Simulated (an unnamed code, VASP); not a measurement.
## Zr5N2 in VASP and in the unnamed code

Contents of INCAR:

```
  PREC = Accurate
  ENCUT = 600
  EDIFF = 1E-6
  ISMEAR = 0
  SIGMA = 0.2
  LREAL = False
  LASPH = True
  NELM = 80
  ALGO = Normal
  ISIF = 3
  LWAVE = False
  LCHARG = False
  GGA = PE
  IBRION = 2
  NSW = 36
  EDIFFG = -0.08
```

File KPOINTS:

```
Automatic mesh
0
Gamma
  6 6 2
```

File POSCAR:

```
Zr5N2
1.0
    3.1800000000      0.0000000000      0.0000000000
   -1.5900000000      2.7539607800      0.0000000000
    0.0000000000      0.0000000000     12.5000000000
Zr N
5 2
Direct
    0.0000000000      0.0000000000      0.0000000000
    0.6666666700      0.3333333300      0.8000000000
    0.3333333300      0.6666666700      0.2000000000
    0.3333333300      0.6666666700      0.6000000000
    0.6666666700      0.3333333300      0.4000000000
    0.3333333300      0.6666666700      0.9000000000
    0.6666666700      0.3333333300      0.1000000000
```

Input for the unnamed code:

```yaml
crystal:
  lattice:
    - [3.18, 0.0, 0.0]
    - [-1.59, 2.75396078, 0.0]
    - [0.0, 0.0, 12.5]
  atoms:
    - { symbol: Zr, position: [0.0, 0.0, 0.0] }
    - { symbol: Zr, position: [0.66666667, 0.33333333, 0.8] }
    - { symbol: Zr, position: [0.33333333, 0.66666667, 0.2] }
    - { symbol: Zr, position: [0.33333333, 0.66666667, 0.6] }
    - { symbol: Zr, position: [0.66666667, 0.33333333, 0.4] }
    - { symbol: "N", position: [0.33333333, 0.66666667, 0.9] }
    - { symbol: "N", position: [0.66666667, 0.33333333, 0.1] }
basis:
  ecutwfc: 420
kpoints:
  mp_grid: { grid: [6, 6, 2] }
hamiltonian:
  xc: pbe
scf:
  occupations: { method: gaussian, width: 0.2 }
  lower_state_search: "off"
output:
  forces: true
  stress: true
  eigenvalues: true
relax:
  adjacent_minimum: "off"
  f_tol: 0.08
  max_steps: 16
  cell: { stress_tol: 0.8 }
```

Alike in both runs: task relaxation of cell and atoms; functional PBE; k mesh 6 × 6 × 2; occupations gaussian, width 0.2 eV; no spin polarisation.

|  | VASP | unnamed code |
| --- | --- | --- |
| version | VASP 6.6.1 | unnamed code |
| potentials or method | VASP PAW PBE potentials, release 64 (Zr_sv, N) | scalar-relativistic, plane waves, PAW |
| plane-wave cutoff (eV) | 600 | 420 |
| valence electrons in the cell | 70 | 70 |

The unnamed code gave:

| Property | Result |
| --- | --- |
| gap on the k mesh at the Fermi level, each at its own relaxed structure (eV) | none |
| relaxed volume (Å³/atom) | 17.09 |
| relaxed length of the cell vector where the two differ most in proportion (Å) | 13.254 |

Question: Which values does VASP return?

Answer: gap on the k mesh at the Fermi level, each at its own relaxed structure (eV): none; relaxed volume (Å³/atom): 17.09; relaxed length of the cell vector where the two differ most in proportion (Å): 13.256.

A gap of «none» marks a metal or a gap that the smearing closes.

The k mesh is coarse, so the values compare programs but aren't converged.

Time and hardware:

- unnamed code: 15 s of wall time on 1 thread of an Intel Xeon 6975P-C (Granite Rapids), started by `dft run input.yaml --threads 1 --pin off --max-ram 2560MiB --backend cpu --events-out ev --progress --plain --runs-dir out`.

Each time is that of a single run on a host shared with other jobs, which can slow it. The unnamed code's time covers its whole relaxation, of 6 steps. The unnamed code was a development build. These times show the scale of the cost.
